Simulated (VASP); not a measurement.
# BSbH2 in VASP: single point with PBE+D3(BJ)

Aim: the single point of BSbH2 with PBE+D3(BJ).

Program: VASP 6.6.1. These are calculated values, not measurements. Logs are shortened: lines on timing, memory, paths and dates and some standing lists are left out, and cuts for length are marked.

## (1) The cell of the first run

The cell holds a slab with vacuum, 4 atoms: a = 3.642 Å, b = 3.642 Å, c = 32.000 Å, α = 90.00°, β = 90.00°, γ = 120.00°.

## (2) Single point, PBE+D3(BJ)

Input file INCAR:

```
  PREC = Accurate
  ENCUT = 420
  EDIFF = 1E-6
  ISMEAR = 0
  SIGMA = 0.1
  LREAL = F
  LASPH = T
  NELM = 120
  ALGO = Normal
  ISIF = 2
  LWAVE = F
  LCHARG = T
  LDIPOL = T
  IDIPOL = 3
  DIPOL = 0.5 0.5 0.496
  GGA = PE
  IVDW = 12
  LELF = T
  LVHAR = T
  LVACPOTAV = T
  NBANDS = 18
  GGA_COMPAT = F
  NELMDL = -8
```

Input file KPOINTS:

```
regular mesh
0
Gamma
  6 6 1
```

Input file POSCAR:

```
BSbH2
1.0
    3.6415900000      0.0000000000      0.0000000000
   -1.8207950000      3.1537094502      0.0000000000
    0.0000000000      0.0000000000     32.0000000000
B Sb H
1 1 2
Direct
    0.3333333333      0.6666666667      0.5116145833
    0.6666666667      0.3333333333      0.4883854167
    0.3333333333      0.6666666667      0.5475520833
    0.6666666667      0.3333333333      0.4352604167
```

Potentials or basis: VASP PAW PBE potentials, release 64 (B, Sb_d_GW, H).

The run is started by

```console
$ cat potpaw_PBE.64/B/POTCAR potpaw_PBE.64/Sb_d_GW/POTCAR potpaw_PBE.64/H/POTCAR > POTCAR
$ mpirun -np 1 vasp_std > vasp.out
```

OUTCAR:

```text
PREC = Accurate
   ENCUT = 420
   EDIFF = 1E-6
   ISMEAR = 0
   LREAL = F
   LASPH = T
   NELM = 120
   ISIF = 2
   GGA = PE
   IVDW = 12
   NELMDL = -8
 IVDW          = 12

 ion  position               nearest neighbor table
   1  0.333  0.667  0.512-   3 1.15   2 2.23   2 2.23   2 2.23
   2  0.667  0.333  0.488-   4 1.70   1 2.23   1 2.23   1 2.23
   3  0.333  0.667  0.548-   1 1.15
   4  0.667  0.333  0.435-   2 1.70

  LATTYP: Found a hexagonal cell.
 ALAT       =     3.6415900000
 C/A-ratio  =     8.7873703520

  Lattice vectors:

 A1 = (   3.6415900000,   0.0000000000,   0.0000000000)
 A2 = (  -1.8207950000,   3.1537094502,   0.0000000000)
 A3 = (   0.0000000000,   0.0000000000,  32.0000000000)

Analysis of symmetry for initial positions (statically):
=====================================================================
 Subroutine PRICEL returns:
 Original cell was already a primitive cell.

 Routine SETGRP: Setting up the symmetry group for a
 hexagonal supercell.

 Subroutine GETGRP returns: Found  6 space group operations
 (whereof  6 operations were pure point group operations)
 out of a pool of 24 trial point group operations.

The static configuration has the point symmetry C_3v.

Analysis of symmetry for dynamics (positions and initial velocities):
=====================================================================
 Subroutine PRICEL returns:
 Original cell was already a primitive cell.

 Routine SETGRP: Setting up the symmetry group for a
 hexagonal supercell.

 Subroutine GETGRP returns: Found  6 space group operations
 (whereof  6 operations were pure point group operations)
 out of a pool of 24 trial point group operations.

The dynamic configuration has the point symmetry C_3v.

 Subroutine INISYM returns: Found  6 space group operations
 (whereof  6 operations are pure point group operations),
 and found     1 'primitive' translations

----------------------------------------------------------------------------------------

                                     Primitive cell

  volume of cell :     367.5045

  direct lattice vectors                    reciprocal lattice vectors
     3.641590000  0.000000000  0.000000000     0.274605323  0.158543457  0.000000000
    -1.820795000  3.153709450  0.000000000     0.000000000  0.317086915  0.000000000
     0.000000000  0.000000000 32.000000000     0.000000000  0.000000000  0.031250000

  length of vectors
     3.641590000  3.641590000 32.000000000     0.317086915  0.317086915  0.031250000

  position of ions in fractional coordinates (direct lattice)
     0.333333333  0.666666667  0.511614583
     0.666666667  0.333333333  0.488385417
     0.333333333  0.666666667  0.547552083
     0.666666667  0.333333333  0.435260417

  ion indices of the primitive-cell ions
   primitive index   ion index
                 1           1
                 2           2
                 3           3
                 4           4

----------------------------------------------------------------------------------------

 KPOINTS: regular mesh

Automatic generation of k-mesh.
 Grid dimensions read from file:
 generate k-points for:    6    6    1

 Generating k-lattice:

  Cartesian coordinates                     Fractional coordinates (reciprocal lattice)
     0.045767554  0.026423910  0.000000000     0.166666667  0.000000000  0.000000000
     0.000000000  0.052847819  0.000000000     0.000000000  0.166666667  0.000000000
     0.000000000  0.000000000  0.031250000     0.000000000  0.000000000  1.000000000

  Length of vectors
     0.052847819  0.052847819  0.031250000

  Shift w.r.t. Gamma in fractional coordinates (k-lattice)
     0.000000000  0.000000000  0.000000000

 Subroutine IBZKPT returns following result:
 ===========================================

 Found      7 irreducible k-points:

 Following reciprocal coordinates:
            Coordinates               Weight
  0.000000  0.000000  0.000000      1.000000
  0.166667  0.000000  0.000000      6.000000
  0.333333  0.000000  0.000000      6.000000
  0.500000  0.000000  0.000000      3.000000
  0.166667  0.166667  0.000000      6.000000
  0.333333  0.166667  0.000000     12.000000
  0.333333  0.333333  0.000000      2.000000
   k-points           NKPTS =      7   k-points in BZ     NKDIM =      7   number of bands    NBANDS=     18
   number of dos      NEDOS =    301   number of ions     NIONS =      4
   total plane-waves  NPLWV = 124416
   dimension x,y,z NGX =    24 NGY =   24 NGZ =  216
   dimension x,y,z NGXF=    48 NGYF=   48 NGZF=  432
   ions per type =               1   1   2
   NGX,Y,Z   is equivalent  to a cutoff of  10.96, 10.96, 11.22 a.u.
   NGXF,Y,Z  is equivalent  to a cutoff of  21.91, 21.91, 22.44 a.u.
 SYSTEM =  unknown system
   PREC   = accura    normal or accurate (medium, high low for compatibility)
   ISTART =      0    job   : 0-new  1-cont  2-samecut
   ICHARG =      2    charge: 1-file 2-atom 10-const
   ISPIN  =      1    spin polarized calculation?
   LNONCOLLINEAR =      F non collinear calculations
   LSORBIT =      F    spin-orbit coupling
   LASPH  =      T    aspherical Exc in radial PAW
   ENCUT  =  420.0 eV  30.87 Ry    5.56 a.u.   6.09  6.09 53.47*2*pi/ulx,y,z
   NELM   =    120;   NELMIN=  2; NELMDL= -8     # of ELM steps
   EDIFF  = 0.1E-05   stopping-criterion for ELM
   LREAL  =      F    real-space projection
   EDIFFG = 0.1E-04   stopping-criterion for IOM
   NSW    =      0    number of steps for IOM
   IBRION =     -1    ionic relax: 0-MD 1-quasi-New 2-CG
   NFREE  =      0    steps in history (QN), initial steepest desc. (CG)
   ISIF   =      2    stress and relaxation
   ISYM   =      2    0-nonsym 1-usesym 2-fastsym
   POTIM  = 0.5000    time-step for ionic-motion
   TEBEG  =    0.0;   TEEND  =   0.0 temperature during run
   PSTRESS=    0.0 pullay stress
   NELECT =      20.0000    total number of electrons
   NUPDOWN=      -1.0000    fix difference up-down
   EMIN   =  10.00;   EMAX   =-10.00  energy-range for DOS
   EFERMI =   0.00;   METHOD = LEGACY
   ISMEAR =     0;   SIGMA  =   0.10  broadening in eV -4-tet -1-fermi 0-gaus
   EFERMI_NEDOS =   21; number of points for ismear=-14 and -15
   IALGO  =     38    algorithm
   IMIX   =      4    mixing-type and parameters
     AMIX     =   0.40;   BMIX     =  1.00
     AMIX_MAG =   1.60;   BMIX_MAG =  1.00
  volume/ion in A,a.u.               =      91.88       620.01
  Fermi-wavevector in a.u.,A,eV,Ry     =   0.620389  1.172365  5.236641  0.384882
  Thomas-Fermi vector in A             =   1.679523
   LORBIT       =      0    0 simple, 1 ext, 2 COOP (PROOUT), +10 PAW based schemes
   GGA     = PE    functional components
   LHFCALC =     F    Hartree Fock is set to
   AEXX    =    0.0000 exact exchange contribution
   IVDW    =    12    specifies the selected vdW correction
   LEPSILON=     F    determine dielectric tensor
   LRPA    =     F    only Hartree local field effects (RPA)
 non-spin polarized calculation
 Gauss-broadening in eV      SIGMA  =   0.10
  energy-cutoff  :      420.00
  volume of cell :      367.50
 maximum number of plane-waves:      7254
   NGX = 13   NGY = 13   NGZ =107

 number of electron      19.9999972 magnetization

 dipolmoment           0.000000      0.000000      0.039552 electrons x Angstroem

 Free energy of the ion-electron system (eV)
  ---------------------------------------------------
  ext. energy  EPLUGINS =         0.00000000
  ---------------------------------------------------
  free energy    TOTEN  =       -16.80395298 eV

  energy without entropy =      -16.80395298  energy(sigma->0) =      -16.80395298

 E-fermi :  -2.7006     XC(G=0):  -1.6603

 val. band max:       -3.2582568384   @ k =   0.0000   0.0000   0.0000
 cond. band min:      -0.6435472331   @ k =   0.3333   0.0000   0.0000
 fundamental gap:      2.6147096053
 Fermi energy:        -2.7006422918

 k-point     1 :       0.0000    0.0000    0.0000
  band No.  band energies     occupation
      1     -32.1422      2.00000
      2     -32.0628      2.00000
      3     -32.0628      2.00000
      4     -32.0100      2.00000
      5     -32.0100      2.00000
      6     -15.6001      2.00000
      7     -10.3467      2.00000
      8      -6.5620      2.00000
      9      -3.2583      2.00000
     10      -3.2583      2.00000
     11      -0.2571      0.00000
     12      -0.1256      0.00000
     13       0.7709      0.00000
     14       0.9079      0.00000
     15       1.2909      0.00000
     16       1.3779      0.00000
     17       1.3779      0.00000
     18       1.6353      0.00000

 k-point     2 :       0.1667    0.0000    0.0000
  band No.  band energies     occupation
      1     -32.1371      2.00000
      2     -32.0661      2.00000
      3     -32.0626      2.00000
      4     -32.0106      2.00000
      5     -32.0017      2.00000
      6     -15.2408      2.00000
      7     -10.1802      2.00000
      8      -6.5820      2.00000
      9      -5.2958      2.00000
     10      -3.9478      2.00000
     11      -0.1369      0.00000
     12       0.2828      0.00000
     13       1.1619      0.00000
     14       1.2627      0.00000
     15       1.6541      0.00000
     16       1.9208      0.00000
     17       2.1084      0.00000
     18       2.3657      0.00000

 k-point     3 :       0.3333    0.0000    0.0000
  band No.  band energies     occupation
      1     -32.1278      2.00000
      2     -32.0725      2.00000
      3     -32.0630      2.00000
      4     -32.0107      2.00000
      5     -31.9839      2.00000
      6     -14.2270      2.00000
      7     -10.1696      2.00000
      8      -7.6875      2.00000
      9      -6.6095      2.00000
     10      -4.8944      2.00000
     11      -0.6435      0.00000
     12       0.4387      0.00000
     13       1.5865      0.00000
     14       2.1657      0.00000
     15       2.4991      0.00000
     16       2.8604      0.00000
     17       3.1084      0.00000
     18       3.4614      0.00000

 k-point     4 :       0.5000    0.0000    0.0000
  band No.  band energies     occupation
      1     -32.1236      2.00000
      2     -32.0756      2.00000
      3     -32.0634      2.00000
      4     -32.0103      2.00000
      5     -31.9746      2.00000
      6     -13.2644      2.00000
      7     -11.0199      2.00000
      8      -8.0135      2.00000
      9      -6.8501      2.00000
     10      -5.2637      2.00000
     11      -0.6062      0.00000
     12       0.0010      0.00000
     13       1.2927      0.00000
     14       3.6231      0.00000
     15       3.6802      0.00000
     16       4.0022      0.00000
     17       4.3850      0.00000
     18       4.5327      0.00000

 k-point     5 :       0.1667    0.1667    0.0000
  band No.  band energies     occupation
      1     -32.1295      2.00000
      2     -32.0702      2.00000
      3     -32.0635      2.00000
      4     -32.0093      2.00000
      5     -31.9903      2.00000
      6     -14.5478      2.00000
      7     -10.0419      2.00000
      8      -6.9763      2.00000
      9      -6.5855      2.00000
     10      -5.3473      2.00000
     11       0.1581      0.00000
     12       0.9463      0.00000
     13       1.5524      0.00000
     14       2.0098      0.00000
     15       2.2022      0.00000
     16       2.3201      0.00000
     17       2.6552      0.00000
     18       2.9314      0.00000

 k-point     6 :       0.3333    0.1667    0.0000
  band No.  band energies     occupation
      1     -32.1221      2.00000
      2     -32.0738      2.00000
      3     -32.0654      2.00000
      4     -32.0058      2.00000
      5     -31.9807      2.00000
      6     -13.3839      2.00000
      7     -10.6634      2.00000
      8      -7.8041      2.00000
      9      -6.9384      2.00000
     10      -6.2829      2.00000
     11       0.1308      0.00000
     12       0.7748      0.00000
     13       1.8935      0.00000
     14       2.3940      0.00000
     15       3.3703      0.00000
     16       3.7361      0.00000
     17       3.9929      0.00000
     18       4.3294      0.00000

 k-point     7 :       0.3333    0.3333    0.0000
  band No.  band energies     occupation
      1     -32.1183      2.00000
      2     -32.0719      2.00000
      3     -32.0694      2.00000
      4     -31.9958      2.00000
      5     -31.9874      2.00000
      6     -12.7271      2.00000
      7     -11.0495      2.00000
      8      -7.7228      2.00000
      9      -7.3518      2.00000
     10      -6.9820      2.00000
     11       0.4056      0.00000
     12       0.6748      0.00000
     13       1.8997      0.00000
     14       3.9045      0.00000
     15       4.2421      0.00000
     16       5.0138      0.00000
     17       5.1466      0.00000
     18       5.3098      0.00000

------------------------ aborting loop because EDIFF is reached ----------------------------------------

 Edisp (eV)   -0.40508

 E8    (eV) :    -0.1687

  FORCE on cell =-STRESS in cart. coord.  units (eV):
  Direction    XX          YY          ZZ          XY          YZ          ZX
  --------------------------------------------------------------------------------------
  -------------------------------------------------------------------------------------
  Total       1.15576     1.15576     1.20405     0.00000    -0.00000     0.00000
  in kB       5.03866     5.03866     5.24917     0.00000    -0.00000     0.00000
  external pressure =        5.11 kB  Pullay stress =        0.00 kB

 VOLUME and BASIS-vectors are now :
 -----------------------------------------------------------------------------
  energy-cutoff  :      420.00
  volume of cell :      367.50
      direct lattice vectors                 reciprocal lattice vectors
     3.641590000  0.000000000  0.000000000     0.274605323  0.158543457  0.000000000
    -1.820795000  3.153709450  0.000000000     0.000000000  0.317086915  0.000000000
     0.000000000  0.000000000 32.000000000     0.000000000  0.000000000  0.031250000

 POSITION                                       TOTAL-FORCE (eV/Angst)
 -----------------------------------------------------------------------------------
     -0.00000      2.10247     16.37167        -0.000000      0.000000     -1.987632
      1.82080      1.05124     15.62833         0.000000     -0.000000      0.839073
     -0.00000      2.10247     17.52167         0.000000      0.000000      1.326367
      1.82080      1.05124     13.92833         0.000000     -0.000000     -0.177808
 -----------------------------------------------------------------------------------
    total drift:                                0.000000     -0.000000     -0.000434

  FREE ENERGIE OF THE ION-ELECTRON SYSTEM (eV)
  ---------------------------------------------------
  free  energy   TOTEN  =       -17.2090294299 eV

  energy  without entropy=      -17.2090294299  energy(sigma->0) =      -17.20902943

 vacuum level on the upper side and lower side of the slab         1.356         0.732
```

It took 53 s on 1 thread of Intel Xeon Platinum 8375C at 2.90GHz (Ice Lake), shared host; peak memory 0.38 GiB.

Results:

```
Free energy                : -17.2090 eV
Largest force              : 1.988 eV/Å
Band gap on the k mesh     : 2.61 eV (least direct gap 3.00 eV)
Dispersion energy per atom : -0.101 eV
```

Forces in eV/Å, atoms in the order of the input:
```
B    0.000  0.000 -1.988
Sb   0.000  0.000  0.839
H    0.000  0.000  1.326
H    0.000  0.000 -0.178
```

Levels at points of the mesh, in eV from the valence-band top:
| k point | band 6 | band 7 | band 8 | band 9 | band 10 | band 11 | band 12 | band 13 | band 14 | band 15 |
| --- | --- | --- | --- | --- | --- | --- | --- | --- | --- | --- |
| (0.00, 0.00, 0.00) | -12.34 | -7.09 | -3.30 | 0.00 | 0.00 | 3.00 | 3.13 | 4.03 | 4.17 | 4.55 |
| (0.50, 0.00, 0.00) | -10.01 | -7.76 | -4.76 | -3.59 | -2.01 | 2.65 | 3.26 | 4.55 | 6.88 | 6.94 |

Caveat: spin-orbit coupling is left out, which moves the levels of the heavy elements.
